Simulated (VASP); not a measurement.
# AlN (P3m1) in VASP: further runs

The runs below take AlN through single point, with PBE.

All numbers are computed with VASP 6.6.1; they aren't measurements. Logs are shortened: lines on timing, memory, paths and dates and some standing lists are left out, and cuts for length are marked.

### Step 1. The cell of the first run

It takes space group P3m1 (No. 156, trigonal). Conventional cell: a = 3.124 Å, b = 3.124 Å, c = 15.132 Å, α = 90.00°, β = 90.00°, γ = 120.00°. Within 2.5 Å of Al (site symmetry 3m) lie 4 N at 1.90 to 1.92 Å. Al (site symmetry 3m) has 4 N at 1.91 Å within 2.5 Å. Al (site symmetry 3m) has 4 N at 1.90 to 1.91 Å within 2.5 Å. Within 2.5 Å of Al (site symmetry 3m) lie 4 N at 1.90 to 1.91 Å. Al (site symmetry 3m) has 4 N at 1.90 to 1.92 Å within 2.5 Å. Within 2.5 Å of Al (site symmetry 3m) lie 4 N at 1.91 Å. N (site symmetry 3m) has 4 Al at 1.91 to 1.92 Å within 2.5 Å. N (site symmetry 3m) has 4 Al at 1.90 to 1.91 Å within 2.5 Å.

### Step 2. Single point, PBE

Contents of INCAR:

```
SYSTEM = AlN
PREC = Accurate
ENCUT = 520
EDIFF = 1E-7
ISMEAR = 0
SIGMA = 0.02
LREAL = .False.
LASPH = .True.
NELM = 80
ALGO = Normal
ISIF = 2
LWAVE = .False.
LCHARG = .False.
GGA = PE
NBANDS = 36
```

Contents of KPOINTS:

```
Automatic mesh
0
Gamma
  12 12 2
  0 0 0
```

Contents of POSCAR:

```
AlN
1.0
    3.1237492540      0.0000000000      0.0000000000
   -1.5618746270      2.7052462090      0.0000000000
    0.0000000000      0.0000000000     15.1322258308
Al N
6 6
Direct
    0.0000000000      0.0000000000     -0.0009101310
    0.3333333333      0.6666666667      0.1667485428
    0.0000000000      0.0000000000      0.3328807063
    0.3333333333      0.6666666667      0.4990810092
    0.0000000000      0.0000000000      0.6652842740
    0.6666666667      0.3333333333      0.8329458578
    0.0000000000      0.0000000000      0.1259275904
    0.3333333333      0.6666666667      0.2927971464
    0.0000000000      0.0000000000      0.4589592351
    0.3333333333      0.6666666667      0.6251663717
    0.0000000000      0.0000000000      0.7921160088
    0.6666666667      0.3333333333      0.9590033886
```

Potentials or basis: VASP PAW PBE potentials, release 64 (Al, N).

The run is started by

```sh
> cat potpaw_PBE.64/Al/POTCAR potpaw_PBE.64/N/POTCAR > POTCAR
> mpirun -np 1 vasp_std > vasp.out
```

OUTCAR:

```text
SYSTEM = AlN
   PREC = Accurate
   ENCUT = 520
   EDIFF = 1E-7
   ISMEAR = 0
   LREAL = .False.
   LASPH = .True.
   NELM = 80
   ISIF = 2
   GGA = PE

 ion  position               nearest neighbor table
   1  0.000  0.000  0.999-  12 1.90  12 1.90  12 1.90   7 1.92   6 3.09   6 3.09   6 3.09   2 3.11
                             2 3.11   2 3.11
   2  0.333  0.667  0.167-   7 1.91   7 1.91   7 1.91   8 1.91   3 3.09   3 3.09   3 3.09   1 3.11
                             1 3.11   1 3.11
   3  0.000  0.000  0.333-   8 1.90   8 1.90   8 1.90   9 1.91   2 3.09   2 3.09   2 3.09   4 3.09
                             4 3.09   4 3.09
   4  0.333  0.667  0.499-   9 1.90   9 1.90   9 1.90  10 1.91   3 3.09   3 3.09   3 3.09   5 3.09
                             5 3.09   5 3.09
   5  0.000  0.000  0.665-  10 1.90  10 1.90  10 1.90  11 1.92   4 3.09   4 3.09   4 3.09   6 3.11
                             6 3.11   6 3.11
   6  0.667  0.333  0.833-  11 1.91  11 1.91  11 1.91  12 1.91   1 3.09   1 3.09   1 3.09   5 3.11
                             5 3.11   5 3.11
   7  0.000  0.000  0.126-   2 1.91   2 1.91   2 1.91   1 1.92
   8  0.333  0.667  0.293-   3 1.90   3 1.90   3 1.90   2 1.91
   9  0.000  0.000  0.459-   4 1.90   4 1.90   4 1.90   3 1.91
  10  0.333  0.667  0.625-   5 1.90   5 1.90   5 1.90   4 1.91
  11  0.000  0.000  0.792-   6 1.91   6 1.91   6 1.91   5 1.92
  12  0.667  0.333  0.959-   1 1.90   1 1.90   1 1.90   6 1.91

  LATTYP: Found a hexagonal cell.
 ALAT       =     3.1237492540
 C/A-ratio  =     4.8442511227

  Lattice vectors:

 A1 = (   3.1237492540,   0.0000000000,   0.0000000000)
 A2 = (  -1.5618746270,   2.7052462090,   0.0000000000)
 A3 = (   0.0000000000,   0.0000000000,  15.1322258308)

Analysis of symmetry for initial positions (statically):
=====================================================================
 Subroutine PRICEL returns:
 Original cell was already a primitive cell.

 Routine SETGRP: Setting up the symmetry group for a
 hexagonal supercell.

 Subroutine GETGRP returns: Found  6 space group operations
 (whereof  6 operations were pure point group operations)
 out of a pool of 24 trial point group operations.

The static configuration has the point symmetry C_3v.

Analysis of symmetry for dynamics (positions and initial velocities):
=====================================================================
 Subroutine PRICEL returns:
 Original cell was already a primitive cell.

 Routine SETGRP: Setting up the symmetry group for a
 hexagonal supercell.

 Subroutine GETGRP returns: Found  6 space group operations
 (whereof  6 operations were pure point group operations)
 out of a pool of 24 trial point group operations.

The dynamic configuration has the point symmetry C_3v.

 Subroutine INISYM returns: Found  6 space group operations
 (whereof  6 operations are pure point group operations),
 and found     1 'primitive' translations

----------------------------------------------------------------------------------------

                                     Primitive cell

  volume of cell :     127.8750

  direct lattice vectors                    reciprocal lattice vectors
     3.123749254  0.000000000  0.000000000     0.320128128  0.184826061  0.000000000
    -1.561874627  2.705246209  0.000000000     0.000000000  0.369652121  0.000000000
     0.000000000  0.000000000 15.132225831     0.000000000  0.000000000  0.066084131

  length of vectors
     3.123749254  3.123749254 15.132225831     0.369652121  0.369652121  0.066084131

  position of ions in fractional coordinates (direct lattice)
     0.000000000  0.000000000  0.999089869
     0.333333333  0.666666667  0.166748543
     0.000000000  0.000000000  0.332880706
     0.333333333  0.666666667  0.499081009
     0.000000000  0.000000000  0.665284274
     0.666666667  0.333333333  0.832945858
     0.000000000  0.000000000  0.125927590
     0.333333333  0.666666667  0.292797146
     0.000000000  0.000000000  0.458959235
     0.333333333  0.666666667  0.625166372
     0.000000000  0.000000000  0.792116009
     0.666666667  0.333333333  0.959003389

  ion indices of the primitive-cell ions
   primitive index   ion index
                 1           1
                 2           2
                 3           3
                 4           4
                 5           5
                 6           6
                 7           7
                 8           8
                 9           9
                10          10
                11          11
                12          12

----------------------------------------------------------------------------------------

 KPOINTS: Automatic mesh

Automatic generation of k-mesh.
 Grid dimensions read from file:
 generate k-points for:   12   12    2

 Generating k-lattice:

  Cartesian coordinates                     Fractional coordinates (reciprocal lattice)
[... 70 lines left out ...]
   GGA     = PE    functional components
   LHFCALC =     F    Hartree Fock is set to
   AEXX    =    0.0000 exact exchange contribution
   IVDW    =     0    specifies the selected vdW correction
   LEPSILON=     F    determine dielectric tensor
   LRPA    =     F    only Hartree local field effects (RPA)
 non-spin polarized calculation
 Gauss-broadening in eV      SIGMA  =   0.02
  energy-cutoff  :      520.00
  volume of cell :      127.88
 maximum number of plane-waves:      3474
 NGX is ok and might be reduce to    24

 number of electron      47.9999996 magnetization

 Free energy of the ion-electron system (eV)
  ---------------------------------------------------
  ext. energy  EPLUGINS =         0.00000000
  ---------------------------------------------------
  free energy    TOTEN  =       -89.24938956 eV

  energy without entropy =      -89.24938956  energy(sigma->0) =      -89.24938956

 E-fermi :   6.0148     XC(G=0): -10.8272

 val. band max:        5.8807377516   @ k =   0.0000   0.0000   0.0000
 cond. band min:       9.8959610692   @ k =   0.0000   0.0000   0.0000
 fundamental gap:      4.0152233176
 Fermi energy:         6.0147815635

 k-point     1 :       0.0000    0.0000    0.0000
  band No.  band energies     occupation
      1      -9.1105      2.00000
      2      -8.7198      2.00000
      3      -8.6858      2.00000
      4      -7.7324      2.00000
      5      -7.7112      2.00000
      6      -7.0566      2.00000
[... 28 lines left out ...]
     35      16.8362      0.00000
     36      16.9367      0.00000

 k-point     2 :       0.0833   -0.0000    0.0000
  band No.  band energies     occupation
      1      -9.0234      2.00000
      2      -8.6374      2.00000
      3      -8.6033      2.00000
      4      -7.6663      2.00000
      5      -7.6449      2.00000
      6      -7.0062      2.00000
[... 28 lines left out ...]
     35      16.8169      0.00000
     36      17.0824      0.00000

 k-point     3 :       0.1667    0.0000    0.0000
  band No.  band energies     occupation
      1      -8.7698      2.00000
      2      -8.3991      2.00000
      3      -8.3649      2.00000
      4      -7.4797      2.00000
      5      -7.4576      2.00000
      6      -6.8684      2.00000
[... 28 lines left out ...]
     35      16.4172      0.00000
     36      16.5162      0.00000
[... 742 lines left out ...]
 k-point    23 :       0.2500    0.0000    0.5000
  band No.  band energies     occupation
      1      -8.3200      2.00000
      2      -8.2385      2.00000
      3      -7.6462      2.00000
      4      -7.6201      2.00000
      5      -6.8683      2.00000
      6      -6.7970      2.00000
[... 28 lines left out ...]
     35      16.0737      0.00000
     36      16.3146      0.00000

 k-point    24 :       0.3333    0.0000    0.5000
  band No.  band energies     occupation
      1      -7.8493      2.00000
      2      -7.7670      2.00000
      3      -7.2762      2.00000
      4      -7.2511      2.00000
      5      -6.6728      2.00000
      6      -6.6004      2.00000
[... 28 lines left out ...]
     35      16.0674      0.00000
     36      16.1689      0.00000

 [... further k-points ...]

------------------------ aborting loop because EDIFF is reached ----------------------------------------

  FORCE on cell =-STRESS in cart. coord.  units (eV):
  Direction    XX          YY          ZZ          XY          YZ          ZX
  --------------------------------------------------------------------------------------
  -------------------------------------------------------------------------------------
  Total       -0.2367756     -0.2367756     -0.1674500      0.0000000      0.0000000      0.0000000
  in kB       -2.9666191     -2.9666191     -2.0980222      0.0000000      0.0000000      0.0000000
  external PRESSURE =      -2.6770868 kB  Pullay stress =       0.0000000 kB

 VOLUME and BASIS-vectors are now :
 -----------------------------------------------------------------------------
  energy-cutoff  :      520.00
  volume of cell :      127.88
      direct lattice vectors                 reciprocal lattice vectors
     3.123749254  0.000000000  0.000000000     0.320128128  0.184826061  0.000000000
    -1.561874627  2.705246209  0.000000000     0.000000000  0.369652121  0.000000000
     0.000000000  0.000000000 15.132225831     0.000000000  0.000000000  0.066084131

 POSITION                                       TOTAL-FORCE (eV/Angst)
 -----------------------------------------------------------------------------------
      0.00000      0.00000     15.11845        -0.000000      0.000000      0.000663
     -0.00000      1.80350      2.52328         0.000000      0.000000      0.000016
      0.00000      0.00000      5.03723        -0.000000      0.000000      0.001366
     -0.00000      1.80350      7.55221        -0.000000      0.000000     -0.000326
      0.00000      0.00000     10.06723        -0.000000      0.000000      0.001260
      1.56187      0.90175     12.60432        -0.000000      0.000000     -0.000926
      0.00000      0.00000      1.90556        -0.000000      0.000000     -0.000769
     -0.00000      1.80350      4.43067         0.000000      0.000000     -0.001059
      0.00000      0.00000      6.94507        -0.000000      0.000000     -0.000337
     -0.00000      1.80350      9.46016        -0.000000      0.000000      0.000171
      0.00000      0.00000     11.98648        -0.000000      0.000000     -0.000076
      1.56187      0.90175     14.51186         0.000000     -0.000000      0.000016
 -----------------------------------------------------------------------------------
    total drift:                               -0.000000     -0.000000      0.001738

  FREE ENERGIE OF THE ION-ELECTRON SYSTEM (eV)
  ---------------------------------------------------
  free  energy   TOTEN  =       -89.2493895623 eV

  energy  without entropy=      -89.2493895623  energy(sigma->0) =      -89.24938956
```

Wall time 70 s (1 thread of Intel Xeon Platinum 8559C (Emerald Rapids), shared host); peak memory 0.31 GiB.

Results:

| Item | Value |
| --- | --- |
| Free energy | -89.2494 eV |
| Pressure | -0.3 GPa |
| Band gap on the k mesh | 4.02 eV |

Stress tensor (GPa, compression positive):
```
-0.30  0.00  0.00
 0.00 -0.30  0.00
 0.00  0.00 -0.21
```

Levels at points of the mesh, in eV from the valence-band top:
| k point | band 22 | band 23 | band 24 | band 25 | band 26 | band 27 |
| --- | --- | --- | --- | --- | --- | --- |
| (0.00, 0.00, 0.00) | -0.11 | -0.11 | 0.00 | 4.02 | 5.42 | 5.51 |
| (0.50, 0.00, 0.00) | -1.01 | -0.99 | -0.60 | 4.28 | 4.48 | 5.34 |
| (0.00, 0.00, 0.50) | -0.19 | -0.13 | -0.13 | 4.46 | 4.57 | 6.19 |
| (0.50, 0.00, 0.50) | -0.84 | -0.75 | -0.68 | 4.12 | 4.64 | 5.30 |

A k mesh can miss the band edges.

### Step 3. Single point, PBE

Contents of INCAR:

```
ALGO = Normal
EDIFF = 1E-6
ENCUT = 520
GGA = PE
ISIF = 2
ISMEAR = 0
LASPH = True
LCHARG = True
LELF = True
LREAL = False
LVHAR = True
LWAVE = False
NBANDS = 41
NELM = 80
PREC = Accurate
SIGMA = 0.02
```

Contents of KPOINTS:

```
k-points
0
Gamma
  12 12 2
```

Contents of POSCAR:

```
AlN
1.0
    3.1174796388      0.0000000000      0.0000000000
   -1.5587398194      2.6998165630      0.0000000000
    0.0000000000      0.0000000000     17.7412271365
Al N
7 7
Direct
    0.0000000000      0.0000000000     -0.0008822714
    0.3333333333      0.6666666667      0.1423355101
    0.6666666667      0.3333333333      0.2855091459
    0.0000000000      0.0000000000      0.4286838915
    0.3333333333      0.6666666667      0.5718480357
    0.0000000000      0.0000000000      0.7138787378
    0.6666666667      0.3333333333      0.8570834070
    0.0000000000      0.0000000000      0.1068830316
    0.3333333333      0.6666666667      0.2500834532
    0.6666666667      0.3333333333      0.3932612070
    0.0000000000      0.0000000000      0.5364221047
    0.3333333333      0.6666666667      0.6790135647
    0.0000000000      0.0000000000      0.8216330232
    0.6666666667      0.3333333333      0.9642471590
```

Potentials or basis: VASP PAW PBE potentials, release 64 (Al, N).

The run is started by

```sh
> cat potpaw_PBE.64/Al/POTCAR potpaw_PBE.64/N/POTCAR > POTCAR
> mpirun -np 1 vasp_std > vasp.out
```

Run time: 2.1 min. Hardware: 1 thread of Intel Xeon Platinum 8559C (Emerald Rapids), shared host; peak memory 0.35 GiB.

It converged, with:

| Property | Result |
| --- | --- |
| Free energy | -104.0115 eV |
| Pressure | -0.3 GPa |
| Band gap on the k mesh | 3.56 eV (least direct gap 3.99 eV) |

Levels at points of the mesh, in eV from the valence-band top:
```
           k point  band 24  band 25  band 26  band 27  band 28  band 29  band 30  band 31  band 32  band 33
(0.00, 0.00, 0.00)    -0.15    -0.15    -0.02    -0.02     0.00     3.99     5.14     5.17     6.44     6.61
(0.50, 0.00, 0.00)    -1.10    -0.95    -0.78    -0.65    -0.56     3.56     4.49     4.60     5.62     6.72
(0.00, 0.00, 0.50)    -0.26    -0.11    -0.11    -0.03    -0.03     4.31     4.43     5.88     6.00     6.80
(0.50, 0.00, 0.50)    -1.19    -0.83    -0.81    -0.64    -0.52     3.64     4.24     4.70     5.80     6.78
```

### Step 4. Single point, PBE

Contents of INCAR:

```
SYSTEM = AlN
ALGO = Normal ; EDIFF = 1E-6
ENCUT = 520 ; GGA = PE
ISIF = 2 ; ISMEAR = 0
LASPH = .True. ; LCHARG = .False.
LREAL = Auto ; LWAVE = .False.
NBANDS = 51 ; NELM = 60
PREC = Accurate ; SIGMA = 0.02
```

Contents of KPOINTS:

```
k-points
0
Gamma
  12 12 2
  0 0 0
```

Contents of POSCAR:

```
AlN
1.0
    3.1237223542      0.0000000000      0.0000000000
   -1.5618611771      2.7052229131      0.0000000000
    0.0000000000      0.0000000000     22.7013797156
Al N
9 9
Direct
    0.0000000000      0.0000000000     -0.0003458964
    0.3333333333      0.6666666667      0.1104487071
    0.0000000000      0.0000000000      0.2212491854
    0.6666666667      0.3333333333      0.3330233715
    0.0000000000      0.0000000000      0.4437758690
    0.6666666667      0.3333333333      0.5545755244
    0.3333333333      0.6666666667      0.6663670426
    0.0000000000      0.0000000000      0.7781021221
    0.3333333333      0.6666666667      0.8888570622
    0.0000000000      0.0000000000      0.0836963229
    0.3333333333      0.6666666667      0.1944989317
    0.0000000000      0.0000000000      0.3058032896
    0.6666666667      0.3333333333      0.4170464024
    0.0000000000      0.0000000000      0.5278249961
    0.6666666667      0.3333333333      0.6391379847
    0.3333333333      0.6666666667      0.7509069097
    0.0000000000      0.0000000000      0.8621280760
    0.3333333333      0.6666666667      0.9729040990
```

The run is started by

```sh
> cat potpaw_PBE.64/Al/POTCAR potpaw_PBE.64/N/POTCAR > POTCAR
> mpirun -np 1 vasp_std > vasp.out
```

It took 4.3 min on 1 thread of Intel Xeon Platinum 8559C (Emerald Rapids), shared host; peak memory 0.44 GiB.

The run converged. Its results:

```
Free energy            : -133.8740 eV
Pressure               : -0.3 GPa
Largest force          : 0.005 eV/Å
Band gap on the k mesh : 3.88 eV (least direct gap 4.00 eV)
```

Forces in eV/Å, atoms in the order of the input:
```
Al   0.000  0.000 -0.005
Al   0.000  0.000  0.000
Al   0.000  0.000  0.003
Al   0.000  0.000  0.000
Al   0.000  0.000  0.000
Al   0.000  0.000  0.003
Al   0.000  0.000  0.003
Al   0.000  0.000  0.003
Al   0.000  0.000  0.000
N    0.000  0.000 -0.001
N    0.000  0.000  0.000
N    0.000  0.000 -0.002
N    0.000  0.000 -0.001
N    0.000  0.000  0.000
N    0.000  0.000 -0.002
N    0.000  0.000 -0.001
N    0.000  0.000  0.001
N    0.000  0.000  0.000
```

Stress tensor (GPa, compression positive):
```
-0.31  0.00  0.00
 0.00 -0.31  0.00
 0.00  0.00 -0.22
```

Levels at points of the mesh, in eV from the valence-band top:
```csv
k point,band 32,band 33,band 34,band 35,band 36,band 37,band 38,band 39,band 40,band 41
"(0.00, 0.00, 0.00)",-0.16,-0.16,-0.09,-0.09,0.00,4.00,4.76,4.87,6.02,6.07
"(0.50, 0.00, 0.00)",-0.99,-0.98,-0.90,-0.69,-0.61,3.87,4.40,5.21,5.26,5.62
"(0.00, 0.00, 0.50)",-0.24,-0.15,-0.15,-0.09,-0.09,4.18,4.31,5.42,5.51,6.42
"(0.50, 0.00, 0.50)",-1.01,-0.88,-0.84,-0.76,-0.59,3.88,4.40,5.21,5.34,5.48
```

A k mesh can miss the band edges.

### Step 5. The runs side by side

| cell | gap on the mesh (eV) | pressure (GPa) |
| --- | --- | --- |
| a = 3.124, b = 3.124, c = 15.132 Å, angles 90.0, 90.0, 120.0°, 12 atoms, atomic positions A | 4.02 | -0.3 |
| a = 3.117, b = 3.117, c = 17.741 Å, angles 90.0, 90.0, 120.0°, 14 atoms, atomic positions B | 3.56 | -0.3 |
| a = 3.124, b = 3.124, c = 22.701 Å, angles 90.0, 90.0, 120.0°, 18 atoms, atomic positions C | 3.88 | -0.3 |

Alike in all rows: task single point; level PBE; potentials or basis VASP PAW PBE potentials, release 64 (Al, N); no spin polarisation; k mesh 12 × 12 × 2; cutoff (eV) 520; smearing gaussian 0.02 eV.

Absolute energies hang on the potentials; compare differences alone.
